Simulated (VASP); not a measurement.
Input of a VASP 6.6.1 run:

File INCAR:

```
PREC     = Accurate       # precision mode
ENCUT    = 520            # plane-wave cutoff, eV
EDIFF    = 1E-6           # SCF threshold, eV
ISMEAR   = -1             # smearing method
SIGMA    = 0.01           # smearing width, eV
LREAL    = Auto         
LASPH    = T              # aspherical terms in the spheres
NELM     = 60             # most SCF steps
ALGO     = Normal         # electronic algorithm
ISIF     = 2              # what is computed and relaxed
LWAVE    = F              # write WAVECAR
LCHARG   = F              # write CHGCAR
GGA      = PE             # functional
NBANDS   = 398            # bands
NELECT   = 706.0
```

Contents of KPOINTS:

```
Automatic mesh
0
Gamma
  1 1 1
```

File POSCAR:

```
Ga32HO48
1.0
    5.0579508900      2.9202093400      9.0826160100
   -5.0579508900      2.9202093400      9.0826160100
    0.0000000000     -5.8404185800      9.0826160400
Ga O H
32 48 1
Direct
    0.4261633036      0.4262050542      0.4265871052
    0.3186651646      0.3184724607      0.3193109902
    0.0735446580      0.0733628072      0.0739562102
    0.1809548125      0.1808248020      0.1816565059
    0.4293829171      0.4278221354      0.9251664266
    0.3223602018      0.3210647410      0.8210456039
    0.0702247133      0.0716236938      0.5755513797
    0.1771845189      0.1782101373      0.6798728293
    0.4279656967      0.9244140556      0.4299800069
    0.3211595987      0.8203027794      0.3229212407
    0.0716547882      0.5749519750      0.0708372979
    0.1784469136      0.6790963031      0.1778038000
    0.4280807652      0.9278885933      0.9287043564
    0.3220978812      0.8222584103      0.8224674189
    0.0717061620      0.5715110288      0.5719657203
    0.1774740085      0.6770484099      0.6784765851
    0.9245840150      0.4292366226      0.4285149544
    0.8202667105      0.3223721411      0.3217960632
    0.5750392866      0.0701792602      0.0722228969
    0.6792500189      0.1770702919      0.1790024694
    0.9282611651      0.4277558267      0.9286487472
    0.8217740010      0.3221272772      0.8229980327
    0.5714302930      0.0715478099      0.5721432967
    0.6777581005      0.1774285092      0.6777602294
    0.9279208807      0.9281573128      0.4284535142
    0.8224765640      0.8216281989      0.3225582690
    0.5716476078      0.5712328649      0.0721573979
    0.6771394165      0.6777822006      0.1780937439
    0.9279591138      0.9279066393      0.9283084124
    0.8222528383      0.8220390247      0.8227537700
    0.5717271389      0.5715692976      0.5721833910
    0.6774470999      0.6773806081      0.6779197853
    0.3824234619      0.2215764537      0.0177874670
    0.2216727158      0.0171065099      0.3829499226
    0.0171870809      0.3822814516      0.2223818324
    0.1172204815      0.2776786526      0.4829740405
    0.4823528099      0.1171301605      0.2784372388
    0.2779194553      0.4823726133      0.1177482984
    0.3747076278      0.2217969550      0.5255154468
    0.2228929265      0.0277682373      0.8759620446
    0.0259996909      0.3751783250      0.7258417937
    0.1249660087      0.2774529177      0.9751692338
    0.4735975905      0.1242604575      0.7748368344
    0.2768460299      0.4714328459      0.6248159243
    0.3753339288      0.7251616322      0.0266125237
    0.2220776188      0.5247938509      0.3752597411
    0.0280384077      0.8752303255      0.2232300891
    0.1243022923      0.7742734096      0.4742268450
    0.4716201221      0.6241660245      0.2773148136
    0.2776595404      0.9744844764      0.1254922466
    0.3751545447      0.7204784473      0.5283502443
    0.2229556179      0.5264965557      0.8750889889
    0.0266963088      0.8738503637      0.7242595498
    0.1244078056      0.7789644271      0.9723167069
    0.4728063812      0.6256528083      0.7764007398
    0.2765700067      0.9727950716      0.6256738571
    0.8754293771      0.2227804292      0.0285588953
    0.7253026619      0.0258559209      0.3757893797
    0.5252050107      0.3745598922      0.2224874903
    0.6241904987      0.2768242345      0.4721574017
    0.9746342785      0.1247358657      0.2782476211
    0.7743826492      0.4735302896      0.1248780411
    0.8744979074      0.2229488878      0.5271438507
    0.7238447583      0.0267051826      0.8744172897
    0.5278394883      0.3750501400      0.7211497412
    0.6251356708      0.2766064274      0.9735226674
    0.9719249037      0.1243707714      0.7796677390
    0.7758766056      0.4726859827      0.6262573870
    0.8739178731      0.7236162666      0.0273670517
    0.7204282500      0.5278015073      0.3757099661
    0.5265791079      0.8744106536      0.2236232284
    0.6257955595      0.7757989371      0.4733932545
    0.9729969789      0.6248941305      0.2773272558
    0.7790538716      0.9717873261      0.1249315732
    0.8746178379      0.7224396893      0.5273699854
    0.7225757414      0.5267805222      0.8749982179
    0.5268485401      0.8743942880      0.7230948136
    0.6251563851      0.7770361661      0.9733147309
    0.9728311838      0.6249698693      0.7776967104
    0.7770832002      0.9728296004      0.6255320774
    0.2500658099      0.2499883606      0.2498722825
```

Potentials or basis: VASP PAW PBE potentials, release 64 (Ga_d, O, H).

Run with:

```console
$ cat potpaw_PBE.64/Ga_d/POTCAR potpaw_PBE.64/O/POTCAR potpaw_PBE.64/H/POTCAR > POTCAR
$ mpirun -np 1 vasp_gam > vasp.out
```

(1) Predict the largest force.

Answers

(1) 0.027 eV/Å.

Caveat: the k points lie up to 0.75 Å⁻¹ apart; the cell carries a net charge on a neutralising background, which shifts energy and pressure.

Time and hardware: the PBE single point behind this (81 atoms in its input) took 71 min of wall time on one MPI rank of AMD EPYC 7R13 (Zen 3). The host was shared with other jobs, which can slow a run.
